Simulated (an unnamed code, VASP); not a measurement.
## Two plane-wave programs on Ta

```
Ta
1.0
     4.61430    0.00000    0.00000
    -2.30715    3.99610    0.00000
     0.00000    0.00000    2.93145
Ta
3
Direct
  0.33333 0.00000 0.33333
  0.00000 0.33333 0.66667
  0.66667 0.66667 0.00000
```

Alike in both runs: functional r2SCAN; k mesh 6 × 6 × 4; occupations gaussian, width 0.1 eV; no spin polarisation.

The unnamed code relaxed the structure, and its values are those at the end. VASP's run is a single point on that final structure, the one shown.

```csv
,VASP,unnamed code
version,VASP 6.6.1,unnamed code
potentials or method,"VASP PAW PBE potentials, release 64 (Ta_pv)","scalar-relativistic, plane waves, PAW"
plane-wave cutoff (eV),520,500
valence electrons in the cell,33,39
```

The unnamed code gave:

```
gap on the k mesh at the Fermi level (eV) : none
pressure (GPa)                            : 0.1
```

Q: Estimate VASP's values.

A: gap on the k mesh at the Fermi level (eV): none; pressure (GPa): 0.8.

VASP's potentials were made for PBE, not for r2SCAN. A gap of «none» marks a metal or a gap that the smearing closes. With one functional, cell and mesh, what is left measures potentials, basis and numerics. VASP's potentials hold 33 valence electrons a cell and the unnamed code's 39, so a difference there can come from the potentials and not from the codes.

The k mesh is coarse, so the values compare programs but aren't converged. Neither program's run includes spin-orbit coupling.
